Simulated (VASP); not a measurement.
# Re (Im-3m) in VASP: a series of runs

Re is run at these levels: LDA; tasks: single point.

All numbers are computed with VASP 6.6.1; they aren't measurements. Logs are shortened: lines on timing, memory, paths and dates and some standing lists are left out, and cuts for length are marked.

## Step 1: The cell of the first run

The structure is cubic, space group Im-3m (No. 229). The conventional cell has a = 3.071 Å, b = 3.071 Å, c = 3.071 Å, α = 90.00°, β = 90.00°, γ = 90.00°. Within 3.5 Å of Re (site symmetry m-3m) lie 14 Re at 2.66 to 3.07 Å.

This isn't the form of Re at room conditions, which is hcp.

## Step 2: Single point, LDA, non-collinear spin, zero start, spin-orbit coupling

INCAR

```
PREC = Accurate
ENCUT = 520
EDIFF = 1E-6
ISMEAR = -1
SIGMA = 0.05
LREAL = False
LASPH = True
NELM = 150
ALGO = Normal
ISIF = 2
LWAVE = False
LCHARG = False
LNONCOLLINEAR = True
MAGMOM = 0 0 0
LORBIT = 11
LSORBIT = True
GGA_COMPAT = False
LORBMOM = True
LMAXMIX = 4
GGA = CA
NBANDS = 18
```

KPOINTS

```
regular mesh
0
Gamma
  19 19 19
```

POSCAR

```
Re
1.0
   -1.5355582741      1.5355582741      1.5355582741
    1.5355582741     -1.5355582741      1.5355582741
    1.5355582741      1.5355582741     -1.5355582741
Re
1
Direct
    0.0000000000      0.0000000000      0.0000000000
```

Potentials or basis: VASP PAW LDA potentials, release 64 (Re).

The run is started by

```bash
cat potpaw_LDA.64/Re/POTCAR > POTCAR
mpirun -np 1 vasp_ncl > vasp.out
```

OUTCAR:

```text
PREC = Accurate
   ENCUT = 520
   EDIFF = 1E-6
   ISMEAR = -1
   LREAL = False
   LASPH = True
   NELM = 150
   ISIF = 2
   LNONCOLLINEAR = True
   LORBIT = 11
   LSORBIT = True
   GGA = CA

 ion  position               nearest neighbor table
   1  0.000  0.000  0.000-

  LATTYP: Found a body centered cubic cell.
 ALAT       =     3.0711165482

  Lattice vectors:

 A1 = (  -1.5355582741,   1.5355582741,   1.5355582741)
 A2 = (   1.5355582741,  -1.5355582741,   1.5355582741)
 A3 = (   1.5355582741,   1.5355582741,  -1.5355582741)

Analysis of symmetry for initial positions (statically):
=====================================================================
 Subroutine PRICEL returns:
 Original cell was already a primitive cell.

 Routine SETGRP: Setting up the symmetry group for a
 body centered cubic supercell.

 Subroutine GETGRP returns: Found 48 space group operations
 (whereof 48 operations were pure point group operations)
 out of a pool of 48 trial point group operations.

The static configuration has the point symmetry O_h .

Analysis of symmetry for dynamics (positions and initial velocities):
=====================================================================
 Subroutine PRICEL returns:
 Original cell was already a primitive cell.

 Routine SETGRP: Setting up the symmetry group for a
 body centered cubic supercell.

 Subroutine GETGRP returns: Found 48 space group operations
 (whereof 48 operations were pure point group operations)
 out of a pool of 48 trial point group operations.

The dynamic configuration has the point symmetry O_h .

Analysis of structural, dynamic, and magnetic symmetry:
=====================================================================
 Subroutine PRICEL returns:
 Original cell was already a primitive cell.

 Routine SETGRP: Setting up the symmetry group for a
 body centered cubic supercell.

 Subroutine GETGRP returns: Found 48 space group operations
 (whereof 48 operations were pure point group operations)
 out of a pool of 48 trial point group operations.

The overall configuration has the point symmetry O_h .

 Subroutine INISYM returns: Found 48 space group operations
 (whereof 48 operations are pure point group operations),
 and found     1 'primitive' translations

----------------------------------------------------------------------------------------

                                     Primitive cell

  volume of cell :      14.4830

  direct lattice vectors                    reciprocal lattice vectors
    -1.535558274  1.535558274  1.535558274     0.000000000  0.325614474  0.325614474
     1.535558274 -1.535558274  1.535558274     0.325614474  0.000000000  0.325614474
     1.535558274  1.535558274 -1.535558274     0.325614474  0.325614474  0.000000000

  length of vectors
     2.659664949  2.659664949  2.659664949     0.460488405  0.460488405  0.460488405

  position of ions in fractional coordinates (direct lattice)
     0.000000000  0.000000000  0.000000000

  ion indices of the primitive-cell ions
   primitive index   ion index
                 1           1

----------------------------------------------------------------------------------------

 KPOINTS: regular mesh

Automatic generation of k-mesh.
 Grid dimensions read from file:
 generate k-points for:   19   19   19

 Generating k-lattice:

  Cartesian coordinates                     Fractional coordinates (reciprocal lattice)
     0.000000000  0.017137604  0.017137604     0.052631579  0.000000000  0.000000000
     0.017137604  0.000000000  0.017137604     0.000000000  0.052631579  0.000000000
     0.017137604  0.017137604  0.000000000     0.000000000  0.000000000  0.052631579

  Length of vectors
     0.024236232  0.024236232  0.024236232

  Shift w.r.t. Gamma in fractional coordinates (k-lattice)
     0.000000000  0.000000000  0.000000000

 Subroutine IBZKPT returns following result:
 ===========================================

 Found    220 irreducible k-points:

 Following reciprocal coordinates:
            Coordinates               Weight
  0.000000  0.000000  0.000000      1.000000
  0.052632  0.000000  0.000000     12.000000
  0.105263  0.000000  0.000000     12.000000
  0.157895  0.000000  0.000000     12.000000
  0.210526  0.000000  0.000000     12.000000
  0.263158  0.000000  0.000000     12.000000
[... 16 lines left out ...]
  0.263158  0.105263  0.000000     48.000000
  0.315789  0.105263  0.000000     48.000000
 [... further k-points ...]
   k-points           NKPTS =    220   k-points in BZ     NKDIM =    220   number of bands    NBANDS=     18
   number of dos      NEDOS =    301   number of ions     NIONS =      1
   total plane-waves  NPLWV =   8000
   dimension x,y,z NGX =    20 NGY =   20 NGZ =   20
   dimension x,y,z NGXF=    40 NGYF=   40 NGZF=   40
   ions per type =               1
   NGX,Y,Z   is equivalent  to a cutoff of  12.50, 12.50, 12.50 a.u.
   NGXF,Y,Z  is equivalent  to a cutoff of  25.00, 25.00, 25.00 a.u.
 SYSTEM =  unknown system
   PREC   = accura    normal or accurate (medium, high low for compatibility)
   ISTART =      0    job   : 0-new  1-cont  2-samecut
   ICHARG =      2    charge: 1-file 2-atom 10-const
   ISPIN  =      1    spin polarized calculation?
   LNONCOLLINEAR =      T non collinear calculations
   LSORBIT =      T    spin-orbit coupling
   LASPH  =      T    aspherical Exc in radial PAW
   ENCUT  =  520.0 eV  38.22 Ry    6.18 a.u.   4.95  4.95  4.95*2*pi/ulx,y,z
   NELM   =    150;   NELMIN=  2; NELMDL= -5     # of ELM steps
   EDIFF  = 0.1E-05   stopping-criterion for ELM
   LREAL  =      F    real-space projection
   EDIFFG = 0.1E-04   stopping-criterion for IOM
   NSW    =      0    number of steps for IOM
   IBRION =     -1    ionic relax: 0-MD 1-quasi-New 2-CG
   NFREE  =      0    steps in history (QN), initial steepest desc. (CG)
   ISIF   =      2    stress and relaxation
   ISYM   =      2    0-nonsym 1-usesym 2-fastsym
   POTIM  = 0.5000    time-step for ionic-motion
   TEBEG  =    0.0;   TEEND  =   0.0 temperature during run
   PSTRESS=    0.0 pullay stress
   NELECT =       7.0000    total number of electrons
   NUPDOWN=      -1.0000    fix difference up-down
   EMIN   =  10.00;   EMAX   =-10.00  energy-range for DOS
   EFERMI =   0.00;   METHOD = LEGACY
   ISMEAR =    -1;   SIGMA  =   0.05  broadening in eV -4-tet -1-fermi 0-gaus
   EFERMI_NEDOS =   21; number of points for ismear=-14 and -15
   IALGO  =     38    algorithm
   IMIX   =      4    mixing-type and parameters
     AMIX     =   0.40;   BMIX     =  1.00
     AMIX_MAG =   1.60;   BMIX_MAG =  1.00
  volume/ion in A,a.u.               =      14.48        97.74
  Fermi-wavevector in a.u.,A,eV,Ry     =   1.284758  2.427840 22.457806  1.650602
  Thomas-Fermi vector in A             =   2.416932
   LORBIT       =     11    0 simple, 1 ext, 2 COOP (PROOUT), +10 PAW based schemes
   GGA     = CA    functional components
   LHFCALC =     F    Hartree Fock is set to
   AEXX    =    0.0000 exact exchange contribution
   IVDW    =     0    specifies the selected vdW correction
   LEPSILON=     F    determine dielectric tensor
   LRPA    =     F    only Hartree local field effects (RPA)
  energy-cutoff  :      520.00
  volume of cell :       14.48
 maximum number of plane-waves:       804
   NGX =  9   NGY =  9   NGZ =  9

 number of electron       7.0000000 magnetization       0.0000000      0.0000000      0.0000000

 number of electron       6.9999999 magnetization       0.0000000     -0.0000000      0.0000000

 number of electron       6.9999999 magnetization      -0.0000000      0.0000000     -0.0000000

 Free energy of the ion-electron system (eV)
  ---------------------------------------------------
  ext. energy  EPLUGINS =         0.00000000
  ---------------------------------------------------
  free energy    TOTEN  =       -13.73376205 eV

  energy without entropy =      -13.72353049  energy(sigma->0) =      -13.72864627

 E-fermi :   8.9796     XC(G=0): -13.9296

 val. band max:        8.9664370150   @ k =   0.2105   0.2105   0.0000
 cond. band min:       8.9831704385   @ k =   0.1579   0.0526   0.0000
 fundamental gap:      0.0167334235
 Fermi energy:         8.9795933357

 k-point     1 :       0.0000    0.0000    0.0000
  band No.  band energies     occupation
      1      -1.8406      1.00000
      2      -1.8406      1.00000
      3       5.9650      1.00000
      4       5.9650      1.00000
      5       5.9650      1.00000
      6       5.9650      1.00000
[... 10 lines left out ...]
     17      24.6195      0.00000
     18      24.6195      0.00000

 k-point     2 :       0.0526    0.0000    0.0000
  band No.  band energies     occupation
      1      -1.7015      1.00000
      2      -1.7015      1.00000
      3       5.9246      1.00000
      4       5.9246      1.00000
      5       6.0163      1.00000
      6       6.0163      1.00000
[... 10 lines left out ...]
     17      24.9316      0.00000
     18      24.9316      0.00000

 k-point     3 :       0.1053    0.0000    0.0000
  band No.  band energies     occupation
      1      -1.2978      1.00000
      2      -1.2978      1.00000
      3       5.7757      1.00000
      4       5.7757      1.00000
      5       6.0384      1.00000
      6       6.0384      1.00000
[... 10 lines left out ...]
     17      25.7319      0.00000
     18      25.7319      0.00000

 k-point     4 :       0.1579    0.0000    0.0000
  band No.  band energies     occupation
      1      -0.6753      1.00000
      2      -0.6753      1.00000
      3       5.5013      1.00000
      4       5.5013      1.00000
      5       5.9250      1.00000
      6       5.9250      1.00000
[... 375 lines left out ...]
      4       4.8141      1.00000
      5       5.3430      1.00000
      6       5.3430      1.00000
[... 10 lines left out ...]
     17      28.7946      0.00000
     18      28.7967      0.00000

 k-point    23 :       0.2632    0.1053    0.0000
  band No.  band energies     occupation
      1       1.6301      1.00000
      2       1.6301      1.00000
      3       4.4931      1.00000
      4       4.4931      1.00000
      5       5.6292      1.00000
      6       5.6292      1.00000
[... 10 lines left out ...]
     17      29.1051      0.00000
     18      29.1104      0.00000

 k-point    24 :       0.3158    0.1053    0.0000
  band No.  band energies     occupation
      1       1.7891      1.00000
      2       1.7891      1.00000
      3       4.2417      1.00000
      4       4.2417      1.00000
      5       6.3158      1.00000
      6       6.3158      1.00000
[... 10 lines left out ...]
     17      27.8267      0.00000
     18      27.8267      0.00000

 [... further k-points ...]

------------------------ aborting loop because EDIFF is reached ----------------------------------------

  FORCE on cell =-STRESS in cart. coord.  units (eV):
  Direction    XX          YY          ZZ          XY          YZ          ZX
  --------------------------------------------------------------------------------------
  -------------------------------------------------------------------------------------
  Total        0.1331364      0.1331364      0.1331364      0.0000000      0.0000000      0.0000000
  in kB       14.7281565     14.7281565     14.7281565      0.0000000      0.0000000      0.0000000
  external PRESSURE =      14.7281565 kB  Pullay stress =       0.0000000 kB

 VOLUME and BASIS-vectors are now :
 -----------------------------------------------------------------------------
  energy-cutoff  :      520.00
  volume of cell :       14.48
      direct lattice vectors                 reciprocal lattice vectors
    -1.535558274  1.535558274  1.535558274     0.000000000  0.325614474  0.325614474
     1.535558274 -1.535558274  1.535558274     0.325614474  0.000000000  0.325614474
     1.535558274  1.535558274 -1.535558274     0.325614474  0.325614474  0.000000000

 POSITION                                       TOTAL-FORCE (eV/Angst)
 -----------------------------------------------------------------------------------
      0.00000      0.00000      0.00000        -0.000000      0.000000     -0.000000
 -----------------------------------------------------------------------------------
    total drift:                                0.000000     -0.000000     -0.000000

  FREE ENERGIE OF THE ION-ELECTRON SYSTEM (eV)
  ---------------------------------------------------
  free  energy   TOTEN  =       -13.7337620487 eV

  energy  without entropy=      -13.7235304918  energy(sigma->0) =      -13.72864627

 orbital moment (x)

 # of ion     p       d       tot
 ----------------------------------------
  1         0.000   0.000   0.000
 ----------------------------------------
            0.000   0.000   0.000

 orbital moment (y)

 # of ion     p       d       tot
 ----------------------------------------
  1         0.000  -0.000  -0.000
 ----------------------------------------
            0.000  -0.000  -0.000

 orbital moment (z)

 # of ion     p       d       tot
 ----------------------------------------
  1         0.000   0.000   0.000
 ----------------------------------------
            0.000   0.000   0.000

 Spin-Orbit-Coupling matrix elements

 Ion:    1  E_soc:     -0.6248257
 l=   1
     0.0000000    -0.0416709    -0.0416709
    -0.0416709     0.0000000    -0.0416709
    -0.0416709    -0.0416709     0.0000000
 l=   2
     0.0000000    -0.0120982     0.0000000    -0.0120982    -0.0503685
    -0.0120982     0.0000000    -0.0377764    -0.0120982    -0.0125921
     0.0000000    -0.0377764     0.0000000    -0.0377764     0.0000000
    -0.0120982    -0.0120982    -0.0377764     0.0000000    -0.0125921
    -0.0503685    -0.0125921     0.0000000    -0.0125921     0.0000000
 l=   3
     0.0000000     0.0000000     0.0000000     0.0000000     0.0000000     0.0000000     0.0000000
     0.0000000     0.0000000     0.0000000     0.0000000     0.0000000     0.0000000     0.0000000
     0.0000000     0.0000000     0.0000000     0.0000000     0.0000000     0.0000000     0.0000000
     0.0000000     0.0000000     0.0000000     0.0000000     0.0000000     0.0000000     0.0000000
     0.0000000     0.0000000     0.0000000     0.0000000     0.0000000     0.0000000     0.0000000
     0.0000000     0.0000000     0.0000000     0.0000000     0.0000000     0.0000000     0.0000000
     0.0000000     0.0000000     0.0000000     0.0000000     0.0000000     0.0000000     0.0000000

 total charge

# of ion       s       p       d       tot
------------------------------------------
    1        0.620   0.701   4.884   6.205

 magnetization (x)

# of ion       s       p       d       tot
------------------------------------------
    1        0.000  -0.000   0.000   0.000

 magnetization (y)

# of ion       s       p       d       tot
------------------------------------------
    1        0.000   0.000   0.000   0.000

 magnetization (z)

# of ion       s       p       d       tot
------------------------------------------
    1        0.000  -0.000   0.000   0.000
```

Wall time 47 s (1 thread of Intel Xeon 6975P-C (Granite Rapids), shared host); peak memory 0.21 GiB.

Results:

* Free energy: -13.7338 eV
* Pressure: 1.5 GPa
* Net moment: 0.00 μB per cell
* Valence electrons inside the program's atomic spheres: Re 6.21

Moments on the atoms (μB; x, y, z):
```
Re  0.00 0.00 0.00
```

## Step 3: Single point, LDA, non-collinear spin, zero start, spin-orbit coupling

INCAR: that of step 2 with these lines changed.

```diff
@@ -2,3 +2,3 @@
 ENCUT = 520
-EDIFF = 1E-6
+EDIFF = 1E-7
 ISMEAR = -1
@@ -11,3 +11,3 @@
 LWAVE = False
-LCHARG = False
+LCHARG = True
 LNONCOLLINEAR = True
@@ -19,3 +19,3 @@
 LMAXMIX = 4
-GGA = CA
+LVHAR = True
 NBANDS = 18
```

KPOINTS is that of step 2.

POSCAR

```
Re
1.0
   -1.5356325173      1.5356325173      1.5356325173
    1.5356325173     -1.5356325173      1.5356325173
    1.5356325173      1.5356325173     -1.5356325173
Re
1
Direct
    0.0000000000      0.0000000000      0.0000000000
```

Potentials or basis: VASP PAW LDA potentials, release 64 (Re).

The run is started by

```bash
cat potpaw_LDA.64/Re/POTCAR > POTCAR
mpirun -np 1 vasp_ncl > vasp.out
```

Run time: 47 s. Hardware: 1 thread of Intel Xeon 6975P-C (Granite Rapids), shared host; peak memory 0.2 GiB.

The run converged. Its results:

| Item | Value |
| --- | --- |
| Free energy | -13.7338 eV |
| Pressure | 1.4 GPa |
| Net moment | 0.00 μB per cell |
| Valence electrons inside the program's atomic spheres | Re 6.20 |

Moments on the atoms (μB; x, y, z):
```
Re  0.00 0.00 0.00
```
